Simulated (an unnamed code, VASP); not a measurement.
## TaO3 in VASP and in the unnamed code

The input INCAR:

```
SYSTEM = TaO3
PREC = Accurate
ENCUT = 520
EDIFF = 1E-6
ISMEAR = 0
SIGMA = 0.1
LREAL = .False.
LASPH = .True.
NELM = 200
ALGO = Normal
ISIF = 2
LWAVE = .False.
LCHARG = .False.
ISPIN = 2
MAGMOM = 0 0 0 2
LORBIT = 11
LMAXMIX = 4
LDIPOL = .True.
IDIPOL = 3
DIPOL = 0.5 0.5 0.305
GGA = PE
IVDW = 12
NBANDS = 26
GGA_COMPAT = .False.
NELMDL = -8
```

KPOINTS

```
Automatic mesh
0
Gamma
  9 9 1
  0 0 0
```

Contents of POSCAR:

```
TaO3
1.0
    3.0283507987      0.0000000000      0.0000000000
   -1.5141753994      2.6226287233      0.0000000000
    0.0000000000      0.0000000000     19.2525760668
Ta O
1 3
Direct
    0.0000000000      0.0000000000      0.2662650450
    0.3333333333      0.6666666667      0.3247656856
    0.6666666667      0.3333333333      0.2077644044
    1.1111111111     -0.1111111111      0.4218955447
```

Input for the unnamed code:

```yaml
crystal:
  lattice:
    - [3.0283507987, 0.0, 0.0]
    - [-1.5141753994, 2.6226287233, 0.0]
    - [0.0, 0.0, 19.2525760668]
  atoms:
    - { symbol: Ta, position: [0.0, 0.0, 0.266265045] }
    - { symbol: O, position: [0.3333333333, 0.6666666667, 0.3247656856] }
    - { symbol: O, position: [0.6666666667, 0.3333333333, 0.2077644044] }
    - { symbol: O, position: [1.1111111111, -0.1111111111, 0.4218955447], spin: 2.0 }
basis:
  ecutwfc: 420
kpoints:
  mp_grid: { grid: [9, 9, 1] }
hamiltonian:
  xc: pbe
  pseudopotentials: { kind: paw, paw: { folder: soft_1 } }
  dispersion: d3bj
scf:
  occupations: { method: gaussian, width: 0.1 }
output:
  forces: true
  eigenvalues: true
  populations: true
magnetization:
  spin_polarized: true
efield:
  axis: 3
  dipole_correction: true
  ramp_width: 0.04
```

Alike in both runs: task single point; functional PBE; dispersion D3(BJ); k mesh 9 × 9 × 1; occupations gaussian, width 0.1 eV; collinear spin.

```csv
,VASP,unnamed code
version,VASP 6.6.1,unnamed code
potentials or method,"VASP PAW PBE potentials, release 64 (Ta_pv, O), cutoff 520 eV","scalar-relativistic, plane waves, PAW"
valence electrons in the cell,29,31
```

|  | VASP | unnamed code | unnamed code less VASP |
| --- | --- | --- | --- |
| gap on the k mesh at the Fermi level (eV) | none | none | - |
| rms of the force components (eV/Å) | 0.572 | 0.605 | +0.0326 |
| net moment per atom (μB) | 0.42 | 0.42 | -0.001 |
| size of the moment on the site where the two differ most (μB) | 1.48 | 1.66 | +0.177 |

Site moments also hang on the region over which each program counts them. Atom by atom the forces differ by 0.044 eV/Å (rms over components). A gap of «none» marks a metal or a gap that the smearing closes. VASP's potentials hold 29 valence electrons a cell and the unnamed code's 31, so a difference there can come from the potentials and not from the codes.

Spin-orbit coupling is off throughout.

Time and hardware:

|  | VASP | unnamed code |
| --- | --- | --- |
| wall time | not given | 28 s |
| run on | 1 core | 1 thread |
| processor | virtual AMD Turin | Arm Neoverse V1 |
| launch command | `mpirun -np 1 vasp_std > vasp.out` | `dft run input.yaml --threads 1 --pin off --max-ram 3072MiB --backend cpu --events-out ev --progress --plain --runs-dir out` |

Each time is that of a single run on a host shared with other jobs, which can slow it. A time includes anything else that the run computed. The unnamed code was a development build. These times show the scale of the cost.
